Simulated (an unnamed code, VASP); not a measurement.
**In3Sb: VASP beside the unnamed code**

```
CELL_PARAMETERS angstrom
4.81307 0.00000 0.00000
0.00000 4.81307 0.00000
0.00000 0.00000 4.81307
ATOMIC_POSITIONS crystal
In 0.50000 0.50000 0.00000
In 0.50000 0.00000 0.50000
In 0.00000 0.50000 0.50000
Sb 0.00000 0.00000 0.00000
```

Alike in both runs: task single point; functional PBEsol; k mesh 10 × 10 × 10; occupations gaussian, width 0.1 eV; no spin polarisation.

|  | VASP | unnamed code |
| --- | --- | --- |
| version | VASP 6.6.1 | unnamed code |
| potentials or method | VASP PAW PBE potentials, release 64 (In_d, Sb) | scalar-relativistic, plane waves, PAW |
| plane-wave cutoff (eV) | 520 | 420 |
| valence electrons in the cell | 44 | 54 |

|  | VASP | unnamed code | unnamed code less VASP |
| --- | --- | --- | --- |
| gap on the k mesh at the Fermi level (eV) | none | none | - |
| pressure (GPa) | -2.2 | -2.2 | +0.02 |

VASP's potentials were made for PBE, not for PBEsol. A gap of «none» marks a metal or a gap that the smearing closes. With one functional, cell and mesh, what is left measures potentials, basis and numerics. VASP's potentials hold 44 valence electrons a cell and the unnamed code's 54, so a difference there can come from the potentials and not from the codes.

Spin-orbit coupling is off throughout.

Cost of the runs:

- unnamed code: 20 s of wall time on 1 thread (processor not recorded), started by `dft run input.yaml --threads 1 --pin off --max-ram 1331MiB --backend cpu --events-out ev --progress --plain --runs-dir out`.

Each run was timed once on a shared host, so it is rough. A time includes anything else that the run computed. The unnamed code was a development build. These times show the scale of the cost.
